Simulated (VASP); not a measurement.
Input of a VASP 6.6.1 run:

INCAR

```
  PREC = Accurate
  ENCUT = 520
  EDIFF = 1E-7
  ISMEAR = 0
  SIGMA = 0.1
  LREAL = F
  LASPH = T
  NELM = 100
  ALGO = Normal
  ISIF = 2
  LWAVE = F
  LCHARG = F
  GGA = PE
  NBANDS = 22
```

File KPOINTS:

```
Automatic mesh
0
Gamma
  12 12 4
```

The input POSCAR:

```
Mg5SiN2
1.0
    3.8811304632      0.0000000000      0.0000000000
   -1.9405652316      3.3611575765      0.0000000000
    0.0000000000      0.0000000000     10.0348367415
Mg Si N
5 1 2
Direct
    0.3333333333      0.6666666667      0.5351837484
    0.3333333333      0.6666666667      0.1276641490
    0.6666666667      0.3333333333      0.8868345857
    0.0000000000      0.0000000000      0.3200038706
    0.0000000000      0.0000000000      0.7148220969
    0.0000000000      0.0000000000      0.0015432807
    0.3333333333      0.6666666667      0.3343170745
    0.6666666667      0.3333333333      0.6596311941
```

Potentials or basis: VASP PAW PBE potentials, release 64 (Mg, Si, N).

Launch:

```console
$ cat potpaw_PBE.64/Mg/POTCAR potpaw_PBE.64/Si/POTCAR potpaw_PBE.64/N/POTCAR > POTCAR
$ mpirun -np 1 vasp_std > vasp.out
```

**Question.** Estimate the pressure.

**Answer.** -0.2 GPa.

**Question.** Estimate the largest force.

**Answer.** 0.011 eV/Å.

**Question.** Predict the band gap on the k mesh.

**Answer.** Zero (bands 12 and 13 overlap by 1.12 eV).

Forces in eV/Å, atoms in the order of the input:
```
Mg   0.000  0.000  0.002
Mg   0.000  0.000  0.009
Mg   0.000  0.000 -0.011
Mg   0.000  0.000  0.006
Mg   0.000  0.000 -0.002
Si   0.000  0.000 -0.003
N    0.000  0.000 -0.008
N    0.000  0.000  0.006
```

Caveat: the cell differs from its parent crystal (atoms taken out).

The PBE single point behind this (8 atoms in its input) needed 7.1 min (wall time) on one MPI rank of Intel Xeon 8259CL. The host was shared with other jobs, which can slow a run.
